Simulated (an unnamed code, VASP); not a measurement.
## One calculation of TiSe2, two programs

```
Se Ti
1.0
     3.53600    0.00000    0.00000
    -1.76800    3.06227    0.00000
     0.00000    0.00000   41.93688
Se Ti
4 2
Direct
  0.66667 0.33333 0.34791
  0.33333 0.66667 0.42120
  0.66667 0.33333 0.48819
  0.33333 0.66667 0.56148
  0.00000 0.00000 0.38475
  0.00000 0.00000 0.52464
```

Alike in both runs: functional PBE; dispersion D3(BJ); k mesh 12 × 12 × 1; occupations gaussian, width 0.05 eV; no spin polarisation.

The unnamed code relaxed the structure, and its values are those at the end. VASP's run is a single point on that final structure, the one shown.

```csv
,VASP,unnamed code
version,VASP 6.6.1,unnamed code
potentials or method,"VASP PAW PBE potentials, release 64 (Se, Ti_sv)","plane-wave PAW, scalar-relativistic"
plane-wave cutoff (eV),400,420
valence electrons in the cell,48,88
```

|  | VASP | unnamed code | unnamed code less VASP |
| --- | --- | --- | --- |
| rms of the force components (eV/Å) | 0.011 | 0.001 | -0.0102 |

VASP's potentials hold 48 valence electrons a cell and the unnamed code's 88, so a difference there can come from the potentials and not from the codes. The unnamed code's warnings: slab cell height set, stress scf threshold loose.

Cost of the runs:

|  | unnamed code | VASP |
| --- | --- | --- |
| wall time | 35 s | not given |
| run on | 8 threads | 1 core |
| processor | Intel Xeon at 2.7 GHz | Intel Xeon 8259CL |
| launch command | `dft run input.yaml --threads 8 --pin off --max-ram 18432MiB --backend cpu --events-out ev --progress --plain --runs-dir out` | `mpirun -np 1 vasp_std > vasp.out` |

Each run was timed once on a host shared with other jobs, which can slow it. The unnamed code's time covers its whole relaxation, of 6 steps. The unnamed code was a development build. These times show the scale of the cost.
